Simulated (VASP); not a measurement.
# MgBeS3 (Pm-3m) in VASP: single point with PBE

Aim: the single point of MgBeS3 with PBE.

Everything below comes from runs of VASP 6.6.1. Logs are shortened: lines on timing, memory, paths and dates and some standing lists are left out, and cuts for length are marked.

## 1. The cell of the first run

Symmetry: Pm-3m, No. 221, cubic system. The conventional cell has a = 4.746 Å, b = 4.746 Å, c = 4.746 Å, α = 90.00°, β = 90.00°, γ = 90.00°. Within 3.1 Å of Mg (site symmetry m-3m) lie 6 S at 2.37 Å. Be (site symmetry m-3m) has 12 S at 3.36 Å and 8 Mg at 4.11 Å within 4.4 Å. Within 3.1 Å of S (site symmetry 4/mmm) lie 2 Mg at 2.37 Å.

The cell was generated, and may not be a known phase.

## 2. Single point, PBE

File INCAR:

```
SYSTEM = MgBeS3
ALGO = Normal ; EDIFF = 1E-6
ENCUT = 600 ; GGA = PE
GGA_COMPAT = .False. ; ISIF = 2
ISMEAR = 0 ; LASPH = .True.
LCHARG = .False. ; LREAL = .False.
LWAVE = .False. ; NBANDS = 19
NELM = 120 ; PREC = Accurate
SIGMA = 0.2
```

File KPOINTS:

```
k-points
0
Gamma
  4 4 4
  0 0 0
```

File POSCAR:

```
MgBeS3
1.0
    4.7464886219      0.0000000000      0.0000000000
    0.0000000000      4.7464886219      0.0000000000
    0.0000000000      0.0000000000      4.7464886219
Mg Be S
1 1 3
Direct
    0.0000000000      0.0000000000      0.0000000000
    0.5000000000      0.5000000000      0.5000000000
    0.5000000000      0.0000000000      0.0000000000
    0.0000000000      0.5000000000      0.0000000000
    0.0000000000      0.0000000000      0.5000000000
```

Potentials or basis: VASP PAW PBE potentials, release 64 (Mg, Be, S).

Run with:

```
$ cat potpaw_PBE.64/Mg/POTCAR potpaw_PBE.64/Be/POTCAR potpaw_PBE.64/S/POTCAR > POTCAR
$ mpirun -np 1 vasp_std > vasp.out
```

OUTCAR:

```text
SYSTEM = MgBeS3
   EDIFF = 1E-6
   ENCUT = 600
   GGA = PE
   ISIF = 2
   ISMEAR = 0
   LASPH = .True.
   LREAL = .False.
   NELM = 120
   PREC = Accurate

 ion  position               nearest neighbor table
   1  0.000  0.000  0.000-   3 2.37   4 2.37   5 2.37   5 2.37   4 2.37   3 2.37
   2  0.500  0.500  0.500-
   3  0.500  0.000  0.000-   1 2.37   1 2.37
   4  0.000  0.500  0.000-   1 2.37   1 2.37
   5  0.000  0.000  0.500-   1 2.37   1 2.37

  LATTYP: Found a simple cubic cell.
 ALAT       =     4.7464886219

  Lattice vectors:

 A1 = (   4.7464886219,   0.0000000000,   0.0000000000)
 A2 = (   0.0000000000,   4.7464886219,   0.0000000000)
 A3 = (   0.0000000000,   0.0000000000,   4.7464886219)

Analysis of symmetry for initial positions (statically):
=====================================================================
 Subroutine PRICEL returns:
 Original cell was already a primitive cell.

 Routine SETGRP: Setting up the symmetry group for a
 simple cubic supercell.

 Subroutine GETGRP returns: Found 48 space group operations
 (whereof 48 operations were pure point group operations)
 out of a pool of 48 trial point group operations.

The static configuration has the point symmetry O_h .

Analysis of symmetry for dynamics (positions and initial velocities):
=====================================================================
 Subroutine PRICEL returns:
 Original cell was already a primitive cell.

 Routine SETGRP: Setting up the symmetry group for a
 simple cubic supercell.

 Subroutine GETGRP returns: Found 48 space group operations
 (whereof 48 operations were pure point group operations)
 out of a pool of 48 trial point group operations.

The dynamic configuration has the point symmetry O_h .

 Subroutine INISYM returns: Found 48 space group operations
 (whereof 48 operations are pure point group operations),
 and found     1 'primitive' translations

----------------------------------------------------------------------------------------

                                     Primitive cell

  volume of cell :     106.9344

[... 74 lines left out ...]
   LNONCOLLINEAR =      F non collinear calculations
   LSORBIT =      F    spin-orbit coupling
   LASPH  =      T    aspherical Exc in radial PAW
   ENCUT  =  600.0 eV  44.10 Ry    6.64 a.u.   9.48  9.48  9.48*2*pi/ulx,y,z
   NELM   =    120;   NELMIN=  2; NELMDL= -5     # of ELM steps
   EDIFF  = 0.1E-05   stopping-criterion for ELM
   LREAL  =      F    real-space projection
   EDIFFG = 0.1E-04   stopping-criterion for IOM
   NSW    =      0    number of steps for IOM
   IBRION =     -1    ionic relax: 0-MD 1-quasi-New 2-CG
   NFREE  =      0    steps in history (QN), initial steepest desc. (CG)
   ISIF   =      2    stress and relaxation
   ISYM   =      2    0-nonsym 1-usesym 2-fastsym
   POTIM  = 0.5000    time-step for ionic-motion
   TEBEG  =    0.0;   TEEND  =   0.0 temperature during run
   PSTRESS=    0.0 pullay stress
   NELECT =      22.0000    total number of electrons
   NUPDOWN=      -1.0000    fix difference up-down
   EMIN   =  10.00;   EMAX   =-10.00  energy-range for DOS
   EFERMI =   0.00;   METHOD = LEGACY
   ISMEAR =     0;   SIGMA  =   0.20  broadening in eV -4-tet -1-fermi 0-gaus
   EFERMI_NEDOS =   21; number of points for ismear=-14 and -15
   IALGO  =     38    algorithm
   IMIX   =      4    mixing-type and parameters
     AMIX     =   0.40;   BMIX     =  1.00
     AMIX_MAG =   1.60;   BMIX_MAG =  1.00
  volume/ion in A,a.u.               =      21.39       144.33
  Fermi-wavevector in a.u.,A,eV,Ry     =   0.966444  1.826314 12.708027  0.934014
  Thomas-Fermi vector in A             =   2.096246
   LORBIT       =      0    0 simple, 1 ext, 2 COOP (PROOUT), +10 PAW based schemes
   GGA     = PE    functional components
   LHFCALC =     F    Hartree Fock is set to
   AEXX    =    0.0000 exact exchange contribution
   IVDW    =     0    specifies the selected vdW correction
   LEPSILON=     F    determine dielectric tensor
   LRPA    =     F    only Hartree local field effects (RPA)
 non-spin polarized calculation
 Gauss-broadening in eV      SIGMA  =   0.20
  energy-cutoff  :      600.00
  volume of cell :      106.93
 maximum number of plane-waves:      3585
 NGX is ok and might be reduce to    40

 number of electron      21.9999994 magnetization

 Free energy of the ion-electron system (eV)
  ---------------------------------------------------
  ext. energy  EPLUGINS =         0.00000000
  ---------------------------------------------------
  free energy    TOTEN  =       -14.16799556 eV

  energy without entropy =      -14.01524852  energy(sigma->0) =      -14.09162204

 E-fermi :   2.3530     XC(G=0):  -8.8549

 val. band max:        2.2571302098   @ k =   0.0000   0.0000   0.0000
 cond. band min:       2.3598582766   @ k =   0.5000   0.5000   0.2500
 fundamental gap:      0.1027280668
 Fermi energy:         2.3529784795

 k-point     1 :       0.0000    0.0000    0.0000
  band No.  band energies     occupation
      1     -10.5445      2.00000
      2      -8.5263      2.00000
      3      -8.5263      2.00000
      4      -1.4185      2.00000
      5      -1.4185      2.00000
      6      -1.4185      2.00000
[... 197 lines left out ...]
      6      -1.1897      2.00000
[... 11 lines left out ...]
     18       9.2460      0.00000
     19       9.2460      0.00000

------------------------ aborting loop because EDIFF is reached ----------------------------------------

  FORCE on cell =-STRESS in cart. coord.  units (eV):
  Direction    XX          YY          ZZ          XY          YZ          ZX
  --------------------------------------------------------------------------------------
  -------------------------------------------------------------------------------------
  Total        0.0776009      0.0776009      0.0776009     -0.0000000     -0.0000000      0.0000000
  in kB        1.1626791      1.1626791      1.1626791     -0.0000000     -0.0000000      0.0000000
  external PRESSURE =       1.1626791 kB  Pullay stress =       0.0000000 kB

 VOLUME and BASIS-vectors are now :
 -----------------------------------------------------------------------------
  energy-cutoff  :      600.00
  volume of cell :      106.93
      direct lattice vectors                 reciprocal lattice vectors
     4.746488622  0.000000000  0.000000000     0.210682060  0.000000000  0.000000000
     0.000000000  4.746488622  0.000000000     0.000000000  0.210682060  0.000000000
     0.000000000  0.000000000  4.746488622     0.000000000  0.000000000  0.210682060

 POSITION                                       TOTAL-FORCE (eV/Angst)
 -----------------------------------------------------------------------------------
      0.00000      0.00000      0.00000         0.000000      0.000000      0.000000
      2.37324      2.37324      2.37324         0.000000      0.000000      0.000000
      2.37324      0.00000      0.00000         0.000000      0.000000      0.000000
      0.00000      2.37324      0.00000         0.000000      0.000000      0.000000
      0.00000      0.00000      2.37324         0.000000      0.000000      0.000000
 -----------------------------------------------------------------------------------
    total drift:                                0.000000      0.000000     -0.000000

  FREE ENERGIE OF THE ION-ELECTRON SYSTEM (eV)
  ---------------------------------------------------
  free  energy   TOTEN  =       -14.1679955566 eV

  energy  without entropy=      -14.0152485204  energy(sigma->0) =      -14.09162204
```

OSZICAR:

```text
N       E                     dE             d eps       ncg     rms          rms(c)
DAV:   1     0.991364571653E+02    0.99136E+02   -0.97303E+03   380   0.107E+03
DAV:   2    -0.722416765997E+01   -0.10636E+03   -0.10270E+03   530   0.168E+02
DAV:   3    -0.159094484307E+02   -0.86853E+01   -0.85285E+01   442   0.527E+01
DAV:   4    -0.160502185908E+02   -0.14077E+00   -0.14004E+00   490   0.813E+00
DAV:   5    -0.160526045310E+02   -0.23859E-02   -0.23857E-02   472   0.107E+00    0.732E+00
DAV:   6    -0.142749046990E+02    0.17777E+01   -0.21245E+00   438   0.545E+00    0.478E+00
DAV:   7    -0.141796868816E+02    0.95218E-01   -0.28047E-01   514   0.242E+00    0.262E+00
DAV:   8    -0.141816088635E+02   -0.19220E-02   -0.13491E-01   480   0.150E+00    0.554E-01
DAV:   9    -0.141679675896E+02    0.13641E-01   -0.29499E-02   435   0.748E-01    0.170E-01
DAV:  10    -0.141680321436E+02   -0.64554E-04   -0.17791E-03   429   0.212E-01    0.918E-02
DAV:  11    -0.141680314906E+02    0.65306E-06   -0.13021E-04   441   0.728E-02    0.348E-02
DAV:  12    -0.141679942045E+02    0.37286E-04   -0.54280E-05   487   0.318E-02    0.201E-02
DAV:  13    -0.141679953537E+02   -0.11492E-05   -0.66994E-06   463   0.121E-02    0.174E-03
DAV:  14    -0.141679955566E+02   -0.20296E-06   -0.12474E-07   243   0.189E-03
   1 F= -.14167996E+02 E0= -.14091622E+02  d E =-.152747E+00
```

Wall time 16 s (1 thread of Intel Xeon 8481C, shared host); peak memory 0.24 GiB.

Results:

```yaml
Free_energy: -14.1680 eV
Pressure: 0.1 GPa
Band_gap_on_the_k_mesh: zero (bands 11 and 12 overlap by 0.93 eV)
```

The gap in the log of VASP goes by the Fermi energy; the results here count the filled bands.